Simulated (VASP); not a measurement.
# TePb (Fm-3m) in VASP: further runs

Runs on TePb. Level: r2SCAN. Tasks: single point.

Everything below comes from runs of VASP 6.6.1. Logs are shortened: lines on timing, memory, paths and dates and some standing lists are left out, and cuts for length are marked.

## Step 1: The cell of the first run

The structure is cubic, space group Fm-3m (No. 225). Conventional cell: a = 6.462 Å, b = 6.462 Å, c = 6.462 Å, α = 90.00°, β = 90.00°, γ = 90.00°. Within 4.3 Å of Pb (site symmetry m-3m) lie 6 Te at 3.23 Å. Te (site symmetry m-3m) has 6 Pb at 3.23 Å within 4.3 Å.

## Step 2: Single point, r2SCAN

The input, POSCAR:

```
TePb
1.0
    0.0000000000      3.2310000000      3.2310000000
    3.2310000000      0.0000000000      3.2310000000
    3.2310000000      3.2310000000      0.0000000000
Pb Te
1 1
Direct
    0.0000000000      0.0000000000      0.0000000000
    0.5000000000      0.5000000000      0.5000000000
```

The input, INCAR.step1:

```
ALGO = Normal ; EDIFF = 1E-5
ENCUT = 550 ; GGA = PE
GGA_COMPAT = False ; ISMEAR = 0
LASPH = True ; LCHARG = False
LREAL = False ; LWAVE = True
NBANDS = 17 ; NELM = 120
PREC = Accurate ; SIGMA = 0.1
```

The input, INCAR.step2:

```
ALGO = Normal ; EDIFF = 1E-6
ENCUT = 550 ; GGA_COMPAT = False
ISIF = 2 ; ISMEAR = 0
ISTART = 1 ; LASPH = True
LCHARG = False ; LMIXTAU = True
LREAL = False ; LWAVE = False
METAGGA = R2SCAN ; NBANDS = 17
NELM = 120 ; PREC = Accurate
SIGMA = 0.1
```

The input, KPOINTS:

```
k-points
0
Gamma
  6 6 6
```

Potentials or basis: VASP PAW PBE potentials, release 64 (Pb_d, Te).

Started as:

```console
$ cat potpaw_PBE.64/Pb_d/POTCAR potpaw_PBE.64/Te/POTCAR > POTCAR
$ cp INCAR.step1 INCAR
$ mpirun -np 1 vasp_std > vasp.out
$ cp INCAR.step2 INCAR
$ mpirun -np 1 vasp_std > vasp.out
```

OUTCAR:

```text
EDIFF = 1E-6
   ENCUT = 550
   ISIF = 2
   ISMEAR = 0
   ISTART = 1
   LASPH = True
   LREAL = False
   METAGGA = R2SCAN
   NELM = 120
   PREC = Accurate

 ion  position               nearest neighbor table
   1  0.000  0.000  0.000-   2 3.23   2 3.23   2 3.23   2 3.23   2 3.23   2 3.23
   2  0.500  0.500  0.500-   1 3.23   1 3.23   1 3.23   1 3.23   1 3.23   1 3.23

  LATTYP: Found a face centered cubic cell.
 ALAT       =     6.4620000000

  Lattice vectors:

 A1 = (   0.0000000000,   3.2310000000,   3.2310000000)
 A2 = (   3.2310000000,   0.0000000000,   3.2310000000)
 A3 = (   3.2310000000,   3.2310000000,   0.0000000000)

Analysis of symmetry for initial positions (statically):
=====================================================================
 Subroutine PRICEL returns:
 Original cell was already a primitive cell.

 Routine SETGRP: Setting up the symmetry group for a
 face centered cubic supercell.

 Subroutine GETGRP returns: Found 48 space group operations
 (whereof 48 operations were pure point group operations)
 out of a pool of 48 trial point group operations.

The static configuration has the point symmetry O_h .

Analysis of symmetry for dynamics (positions and initial velocities):
=====================================================================
 Subroutine PRICEL returns:
 Original cell was already a primitive cell.

 Routine SETGRP: Setting up the symmetry group for a
 face centered cubic supercell.

 Subroutine GETGRP returns: Found 48 space group operations
 (whereof 48 operations were pure point group operations)
 out of a pool of 48 trial point group operations.

The dynamic configuration has the point symmetry O_h .

 Subroutine INISYM returns: Found 48 space group operations
 (whereof 48 operations are pure point group operations),
 and found     1 'primitive' translations

----------------------------------------------------------------------------------------

                                     Primitive cell

  volume of cell :      67.4592

  direct lattice vectors                    reciprocal lattice vectors
     0.000000000  3.231000000  3.231000000    -0.154750851  0.154750851  0.154750851
     3.231000000  0.000000000  3.231000000     0.154750851 -0.154750851  0.154750851
     3.231000000  3.231000000  0.000000000     0.154750851  0.154750851 -0.154750851

  length of vectors
     4.569324020  4.569324020  4.569324020     0.268036337  0.268036337  0.268036337

  position of ions in fractional coordinates (direct lattice)
     0.000000000  0.000000000  0.000000000
     0.500000000  0.500000000  0.500000000

  ion indices of the primitive-cell ions
   primitive index   ion index
                 1           1
                 2           2

----------------------------------------------------------------------------------------

 KPOINTS: k-points

Automatic generation of k-mesh.
 Grid dimensions read from file:
 generate k-points for:    6    6    6

 Generating k-lattice:

  Cartesian coordinates                     Fractional coordinates (reciprocal lattice)
    -0.025791809  0.025791809  0.025791809     0.166666667  0.000000000  0.000000000
     0.025791809 -0.025791809  0.025791809     0.000000000  0.166666667  0.000000000
     0.025791809  0.025791809 -0.025791809     0.000000000  0.000000000  0.166666667

  Length of vectors
     0.044672723  0.044672723  0.044672723

  Shift w.r.t. Gamma in fractional coordinates (k-lattice)
     0.000000000  0.000000000  0.000000000

 Subroutine IBZKPT returns following result:
 ===========================================

 Found     16 irreducible k-points:

 Following reciprocal coordinates:
            Coordinates               Weight
  0.000000  0.000000  0.000000      1.000000
  0.166667  0.000000  0.000000      8.000000
  0.333333  0.000000  0.000000      8.000000
  0.500000  0.000000  0.000000      4.000000
  0.166667  0.166667  0.000000      6.000000
  0.333333  0.166667  0.000000     24.000000
[... 8 lines left out ...]
 -0.333333  0.333333  0.166667     24.000000
 -0.333333  0.500000  0.166667     12.000000
   k-points           NKPTS =     16   k-points in BZ     NKDIM =     16   number of bands    NBANDS=     17
   number of dos      NEDOS =    301   number of ions     NIONS =      2
   total plane-waves  NPLWV =  46656
   dimension x,y,z NGX =    36 NGY =   36 NGZ =   36
   dimension x,y,z NGXF=    72 NGYF=   72 NGZF=   72
   ions per type =               1   1
   NGX,Y,Z   is equivalent  to a cutoff of  13.10, 13.10, 13.10 a.u.
   NGXF,Y,Z  is equivalent  to a cutoff of  26.20, 26.20, 26.20 a.u.
 SYSTEM =  unknown system
   PREC   = accura    normal or accurate (medium, high low for compatibility)
   ISTART =      1    job   : 0-new  1-cont  2-samecut
   ICHARG =      0    charge: 1-file 2-atom 10-const
   ISPIN  =      1    spin polarized calculation?
   LNONCOLLINEAR =      F non collinear calculations
   LSORBIT =      F    spin-orbit coupling
   LASPH  =      T    aspherical Exc in radial PAW
   ENCUT  =  550.0 eV  40.42 Ry    6.36 a.u.   8.74  8.74  8.74*2*pi/ulx,y,z
   NELM   =    120;   NELMIN=  2; NELMDL=  0     # of ELM steps
   EDIFF  = 0.1E-05   stopping-criterion for ELM
   LREAL  =      F    real-space projection
   EDIFFG = 0.1E-04   stopping-criterion for IOM
   NSW    =      0    number of steps for IOM
   IBRION =     -1    ionic relax: 0-MD 1-quasi-New 2-CG
   NFREE  =      0    steps in history (QN), initial steepest desc. (CG)
   ISIF   =      2    stress and relaxation
   ISYM   =      2    0-nonsym 1-usesym 2-fastsym
   POTIM  = 0.5000    time-step for ionic-motion
   TEBEG  =    0.0;   TEEND  =   0.0 temperature during run
   PSTRESS=    0.0 pullay stress
   NELECT =      20.0000    total number of electrons
   NUPDOWN=      -1.0000    fix difference up-down
   EMIN   =  10.00;   EMAX   =-10.00  energy-range for DOS
   EFERMI =   0.00;   METHOD = LEGACY
   ISMEAR =     0;   SIGMA  =   0.10  broadening in eV -4-tet -1-fermi 0-gaus
   EFERMI_NEDOS =   21; number of points for ismear=-14 and -15
   IALGO  =     38    algorithm
   IMIX   =      4    mixing-type and parameters
     AMIX     =   0.40;   BMIX     =  1.00
     AMIX_MAG =   1.60;   BMIX_MAG =  1.00
  volume/ion in A,a.u.               =      33.73       227.62
  Fermi-wavevector in a.u.,A,eV,Ry     =   1.091619  2.062861 16.213147  1.191633
  Thomas-Fermi vector in A             =   2.227868
   LORBIT       =      0    0 simple, 1 ext, 2 COOP (PROOUT), +10 PAW based schemes
   METAGGA = R2SCAN    functional components
   LHFCALC =     F    Hartree Fock is set to
   AEXX    =    0.0000 exact exchange contribution
   IVDW    =     0    specifies the selected vdW correction
   LEPSILON=     F    determine dielectric tensor
   LRPA    =     F    only Hartree local field effects (RPA)
 non-spin polarized calculation
 Gauss-broadening in eV      SIGMA  =   0.10
  energy-cutoff  :      550.00
  volume of cell :       67.46
 maximum number of plane-waves:      1994
   NGX = 17   NGY = 17   NGZ = 17

 number of electron      20.0000003 magnetization

 Free energy of the ion-electron system (eV)
  ---------------------------------------------------
  ext. energy  EPLUGINS =         0.00000000
  ---------------------------------------------------
  free energy    TOTEN  =       -82.69511440 eV

  energy without entropy =      -82.69511440  energy(sigma->0) =      -82.69511440

 E-fermi :   5.9575     XC(G=0):  -9.8163

 val. band max:        5.5187654885   @ k =   0.5000   0.0000   0.0000
 cond. band min:       6.5394061522   @ k =   0.5000   0.0000   0.0000
 fundamental gap:      1.0206406637
 Fermi energy:         5.9574649093

 k-point     1 :       0.0000    0.0000    0.0000
  band No.  band energies     occupation
      1     -11.8629      2.00000
      2     -11.8629      2.00000
      3     -11.8507      2.00000
      4     -11.8507      2.00000
      5     -11.8507      2.00000
      6      -7.0054      2.00000
[... 9 lines left out ...]
     16      11.6929      0.00000
     17      13.3375      0.00000

 k-point     2 :       0.1667    0.0000    0.0000
  band No.  band energies     occupation
      1     -11.8665      2.00000
      2     -11.8665      2.00000
      3     -11.8500      2.00000
      4     -11.8469      2.00000
      5     -11.8469      2.00000
      6      -6.7568      2.00000
[... 9 lines left out ...]
     16      12.2172      0.00000
     17      15.0725      0.00000

 k-point     3 :       0.3333    0.0000    0.0000
  band No.  band energies     occupation
      1     -11.8750      2.00000
      2     -11.8750      2.00000
      3     -11.8489      2.00000
      4     -11.8380      2.00000
      5     -11.8380      2.00000
      6      -6.0771      2.00000
[... 9 lines left out ...]
     16      13.6225      0.00000
     17      17.1237      0.00000

 k-point     4 :       0.5000    0.0000    0.0000
  band No.  band energies     occupation
      1     -11.8794      2.00000
      2     -11.8794      2.00000
      3     -11.8484      2.00000
      4     -11.8334      2.00000
      5     -11.8334      2.00000
      6      -5.4930      2.00000
[... 9 lines left out ...]
     16      15.2105      0.00000
     17      15.2105      0.00000
[... 183 lines left out ...]
      1     -11.9003      2.00000
      2     -11.8654      2.00000
      3     -11.8505      2.00000
      4     -11.8353      2.00000
      5     -11.8317      2.00000
      6      -5.5793      2.00000
[... 9 lines left out ...]
     16      15.0702      0.00000
     17      15.6510      0.00000

 k-point    15 :      -0.3333    0.3333    0.1667
  band No.  band energies     occupation
      1     -11.9039      2.00000
      2     -11.8688      2.00000
      3     -11.8435      2.00000
      4     -11.8411      2.00000
      5     -11.8280      2.00000
      6      -5.1737      2.00000
[... 9 lines left out ...]
     16      16.2722      0.00000
     17      16.6165      0.00000

 k-point    16 :      -0.3333    0.5000    0.1667
  band No.  band energies     occupation
      1     -11.9184      2.00000
      2     -11.8611      2.00000
      3     -11.8519      2.00000
      4     -11.8340      2.00000
      5     -11.8245      2.00000
      6      -5.1008      2.00000
[... 9 lines left out ...]
     16      16.7949      0.00000
     17      17.5671      0.00000

------------------------ aborting loop because EDIFF is reached ----------------------------------------

  FORCE on cell =-STRESS in cart. coord.  units (eV):
  Direction    XX          YY          ZZ          XY          YZ          ZX
  --------------------------------------------------------------------------------------
  -------------------------------------------------------------------------------------
  Total        0.6529121      0.6529121      0.6529121      0.0000000      0.0000000     -0.0000000
  in kB       15.5068795     15.5068795     15.5068795      0.0000000      0.0000000     -0.0000000
  external PRESSURE =      15.5068795 kB  Pullay stress =       0.0000000 kB

 VOLUME and BASIS-vectors are now :
 -----------------------------------------------------------------------------
  energy-cutoff  :      550.00
  volume of cell :       67.46
      direct lattice vectors                 reciprocal lattice vectors
     0.000000000  3.231000000  3.231000000    -0.154750851  0.154750851  0.154750851
     3.231000000  0.000000000  3.231000000     0.154750851 -0.154750851  0.154750851
     3.231000000  3.231000000  0.000000000     0.154750851  0.154750851 -0.154750851

 POSITION                                       TOTAL-FORCE (eV/Angst)
 -----------------------------------------------------------------------------------
      0.00000      0.00000      0.00000        -0.000000     -0.000000     -0.000000
      3.23100      3.23100      3.23100         0.000000      0.000000      0.000000
 -----------------------------------------------------------------------------------
    total drift:                               -0.000000      0.000000      0.000000

  FREE ENERGIE OF THE ION-ELECTRON SYSTEM (eV)
  ---------------------------------------------------
  free  energy   TOTEN  =       -82.6951144040 eV

  energy  without entropy=      -82.6951144040  energy(sigma->0) =      -82.69511440
```

It took 79 s on 1 thread of Intel Xeon 8481C, shared host; peak memory 0.22 GiB.

Results:

```
Free energy            : -82.6951 eV
Pressure               : 1.6 GPa
Band gap on the k mesh : 1.02 eV
```

Levels at points of the mesh, in eV from the valence-band top:
```
           k point  band 8  band 9  band 10  band 11  band 12  band 13
(0.00, 0.00, 0.00)   -1.50   -1.50    -1.50     4.34     4.34     4.34
(0.50, 0.00, 0.00)   -1.02   -1.02     0.00     1.02     1.41     1.41
(0.50, 0.50, 0.00)   -4.70   -2.98    -2.98     3.58     5.82     5.82
```

Caveat: the PAW data sets were made with another functional, which shifts forces and pressure a little; spin-orbit coupling is left out, which moves the levels of the heavy elements.

[end of part 1 of 2]
